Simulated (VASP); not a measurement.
Sn, 1 atom in the cell. The typed cell holds 1 atom: a = 3.346 Å, b = 3.346 Å, c = 3.346 Å, α = 115.53°, β = 115.52°, γ = 97.94°. 

| Item | Value |
| --- | --- |
| Program | VASP 6.6.1 |
| Task | single point |
| Functional | PBEsol |
| Potentials or basis | VASP PAW PBE potentials, release 64 (Sn_d) |
| Cutoff | 520 eV |
| k mesh | 16 × 16 × 16 |
| Occupations | gaussian, width 0.1 eV |
| Spin | no spin polarisation |
| Dipole correction | no |
| Further INCAR settings | ALGO = Fast; EDIFF = 1e-06; NBANDS = 13 |

Potentials or basis: VASP PAW PBE potentials, release 64 (Sn_d).

Run with:

```sh
$ cat potpaw_PBE.64/Sn_d/POTCAR > POTCAR
$ mpirun -np 1 vasp_std > vasp.out
```

Hardware: 1 thread of Intel(R) Xeon(R) Platinum 8259CL CPU @ 2.50GHz (Skylake/Cascade Lake), on a shared host.

How long does it take, and how much memory?

It took 5 min on 1 thread of Intel(R) Xeon(R) Platinum 8259CL CPU @ 2.50GHz (Skylake/Cascade Lake), on a shared host, peak memory 0.32 GiB. Counts: scf iterations 12, k points 621.
